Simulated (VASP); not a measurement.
Set up this calculation in VASP 6.6.1, as the native input.

```yaml
Task: single point
Functional: r2SCAN
Potentials_or_basis: VASP PAW PBE potentials, release 64 (Rh_pv)
Cutoff: 520 eV
k_mesh: 24 × 24 × 14
Occupations: gaussian, width 0.15 eV
Spin: no spin polarisation
Dipole_correction: no
Further_INCAR_settings: ALGO = Normal; EDIFF = 1e-06; NBANDS = 22
```

Rh:

```
Rh
1.0
     2.48735    0.00000    0.00000
    -1.24368    2.15411    0.00000
     0.00000    0.00000    4.34862
Rh
2
Direct
  0.66667 0.33333 0.75000
  0.33333 0.66667 0.25000
```

This cell differs from its parent crystal: strain -0.080 along x and y, +0.000 along z.

One way to write it, as run:

POSCAR

```
Rh
1.0
    2.4873517302      0.0000000000      0.0000000000
   -1.2436758651      2.1541097865      0.0000000000
    0.0000000000      0.0000000000      4.3486172186
Rh
2
Direct
    0.6666666667      0.3333333333      0.7500000000
    0.3333333333      0.6666666667      0.2500000000
```

INCAR.step1

```
SYSTEM = Rh
ALGO     = Normal         ! electronic algorithm
EDIFF    = 1E-4           ! SCF threshold, eV
ENCUT    = 520            ! plane-wave cutoff, eV
GGA      = PE             ! functional
ISMEAR   = 0              ! smearing method
LASPH    = .TRUE.         ! aspherical terms in the spheres
LCHARG   = .FALSE.        ! write CHGCAR
LREAL    = .FALSE.        ! projectors in reciprocal space
LWAVE    = .TRUE.         ! write WAVECAR
NBANDS   = 22             ! bands
NELM     = 100            ! most SCF steps
PREC     = Accurate       ! precision mode
SIGMA    = 0.15           ! smearing width, eV
```

INCAR.step2

```
SYSTEM = Rh
ALGO     = Normal         ! electronic algorithm
EDIFF    = 1E-6           ! SCF threshold, eV
ENCUT    = 520            ! plane-wave cutoff, eV
ISIF     = 2              ! what is computed and relaxed
ISMEAR   = 0              ! smearing method
ISTART   = 1            
LASPH    = .TRUE.         ! aspherical terms in the spheres
LCHARG   = .FALSE.        ! write CHGCAR
LMIXTAU  = .TRUE.       
LREAL    = .FALSE.        ! projectors in reciprocal space
LWAVE    = .FALSE.        ! write WAVECAR
METAGGA  = R2SCAN         ! meta-GGA
NBANDS   = 22             ! bands
NELM     = 100            ! most SCF steps
PREC     = Accurate       ! precision mode
SIGMA    = 0.15           ! smearing width, eV
```

KPOINTS

```
k-points
0
G
  24 24 14
  0 0 0
```

Potentials or basis: VASP PAW PBE potentials, release 64 (Rh_pv).

Command:

```console
$ cat potpaw_PBE.64/Rh_pv/POTCAR > POTCAR
$ cp INCAR.step1 INCAR
$ mpirun -np 1 vasp_std > vasp.out
$ cp INCAR.step2 INCAR
$ mpirun -np 1 vasp_std > vasp.out
```

Results of the run:

| Property | Result |
| --- | --- |
| Pressure | 76.4 GPa |
| Band gap on the k mesh | zero (bands 15 and 16 overlap by 3.67 eV) |

Caveat: the cell differs from its parent crystal (strain -0.080 along x and y, +0.000 along z); the stress differs along the axes, from 48 to 91 GPa; the PAW data sets were made with another functional, which shifts forces and pressure a little.

It took 4.4 min on 1 thread of Intel(R) Xeon(R) 6975P-C (Granite Rapids) (shared host), peak memory 0.29 GiB.
